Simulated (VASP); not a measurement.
**Pt: single point with LDA**

Crystal: Pt.

```xyz
1
Lattice="2.4346 0.0000 0.0000 0.0000 2.4346 0.0000 0.0000 0.0000 2.4346" Properties=species:S:1:pos:R:3 pbc="T T T"
Pt    0.0000    0.0000    0.0000
```

This isn't the form of Pt at room conditions, which is fcc.

```json
{
 "Program": "VASP 6.6.1",
 "Task": "single point",
 "Functional": "LDA",
 "Potentials or basis": "VASP PAW LDA potentials, release 64 (Pt)",
 "Cutoff": "500 eV",
 "k mesh": "17 × 17 × 17",
 "Occupations": "fermi-dirac, width 0.1 eV",
 "Spin": "no spin polarisation",
 "Dipole correction": "no",
 "Further INCAR settings": "ALGO = Normal; EDIFF = 1e-06; NBANDS = 11"
}
```

- Pressure: 58.7 GPa
- Band gap on the k mesh: zero (bands 5 and 6 overlap by 4.29 eV)

Levels at points of the mesh, in eV from the Fermi level:
| k point | band 2 | band 3 | band 4 | band 5 | band 6 | band 7 | band 8 | band 9 |
| --- | --- | --- | --- | --- | --- | --- | --- | --- |
| (0.00, 0.00, 0.00) | -7.85 | -7.85 | 0.54 | 0.54 | 0.54 | 16.29 | 16.29 | 16.29 |

Run time: 25 s on 1 thread of Intel(R) Xeon(R) Processor (Emerald Rapids), on a shared host, peak memory 0.13 GiB.

Caveat: the cell stands under pressure; spin-orbit coupling is left out, which moves the levels of the heavy elements.
